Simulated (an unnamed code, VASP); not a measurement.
## One calculation of SnTe, two programs

```
CELL_PARAMETERS angstrom
0.00000 3.12602 3.12602
3.12602 0.00000 3.12602
3.12602 3.12602 0.00000
ATOMIC_POSITIONS crystal
Sn 0.00000 0.00000 0.00000
Te 0.50000 0.50000 0.50000
```

Change from the starting cell: mode 1 frozen in at +0.000 Å, equal normal strain along x, y and z -0.0250.

Alike in both runs: task single point; functional PBE; k mesh 10 × 10 × 10; occupations gaussian, width 0.03 eV; no spin polarisation.

|  | VASP | unnamed code |
| --- | --- | --- |
| version | VASP 6.6.1 | unnamed code |
| potentials or method | VASP PAW PBE potentials, release 64 (Sn_d, Te) | scalar-relativistic, plane waves, PAW |
| plane-wave cutoff (eV) | 520 | 420 |
| valence electrons in the cell | 20 | 30 |

|  | VASP | unnamed code | unnamed code less VASP |
| --- | --- | --- | --- |
| gap on the k mesh at the Fermi level (eV) | 0.17 | 0.17 | 0.000 |
| least direct gap on the mesh (eV) | 0.17 | 0.17 | 0.000 |
| pressure (GPa) | 3.5 | 3.5 | +0.02 |

VASP's potentials hold 20 valence electrons a cell and the unnamed code's 30, so a difference there can come from the potentials and not from the codes.

Spin-orbit coupling is off throughout.

Time and hardware:

|  | VASP | unnamed code |
| --- | --- | --- |
| wall time | not given | 3.4 s |
| run on | 1 core | 1 thread |
| processor | Intel Xeon 6975P-C (Granite Rapids) | Arm Neoverse V1 |
| launch command | `mpirun -np 1 vasp_std > vasp.out` | `dft run input.yaml --threads 1 --pin off --max-ram 2048MiB --backend cpu --events-out ev --progress --plain --runs-dir out` |

Each time is that of a single run on a host shared with other jobs, which can slow it. A time includes anything else that the run computed. The unnamed code was a development build. These times show the scale of the cost.
